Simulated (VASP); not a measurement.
# CuO: single point with PBE

CuO:

```
Cu O
1.0
     0.00000    2.07335    2.07335
     2.07335    0.00000    2.07335
     2.07335    2.07335    0.00000
Cu O
1 1
Cartesian
  1.9409 1.9438 0.1194
  2.2058 2.2029 1.9539
```

```json
{"Program": "VASP 6.6.1", "Task": "single point", "Functional": "PBE", "Potentials or basis": "VASP PAW PBE potentials, release 64 (Cu, O)", "Cutoff": "520 eV", "k mesh": "11 × 11 × 11", "Occupations": "fermi-dirac, width 0.05 eV", "Spin": "no spin polarisation"}
```

| Quantity | Value |
| --- | --- |
| Pressure | 35.9 GPa |
| Largest force | 1.529 eV/Å |
| Band gap on the k mesh | zero (an odd number of electrons rules out a gap without spin polarisation) |

Forces in eV/Å, atoms in the order of the input:
```
Cu   1.000  0.925 -0.694
O   -1.000 -0.925  0.694
```

Stress tensor (GPa, compression positive):
```
37.89 -7.12  6.06
-7.12 36.75  5.78
 6.06  5.78 33.09
```

Levels at points of the mesh, in eV from the Fermi level:
```tsv
k point	band 5	band 6	band 7	band 8	band 9	band 10	band 11	band 12	band 13	band 14
(0.00, 0.00, 0.00)	-2.73	-2.69	-0.59	-0.27	-0.23	1.74	17.18	18.59	18.70	19.32
```

Run time: 110 s on 1 thread of Intel(R) Xeon(R) Platinum 8375C CPU @ 2.90GHz (Ice Lake), on a shared host, peak memory 0.3 GiB.

Caveat: the cell stands under pressure; an odd number of electrons without spin polarisation forces a metal; a magnetic or distorted state may lie lower; semilocal functionals often make such compounds metallic where correlation or magnetic order opens a gap, which also shifts bond lengths. With open d or f shells a metallic result of PBE can be an artefact of self-interaction; +U or a hybrid may open a gap.
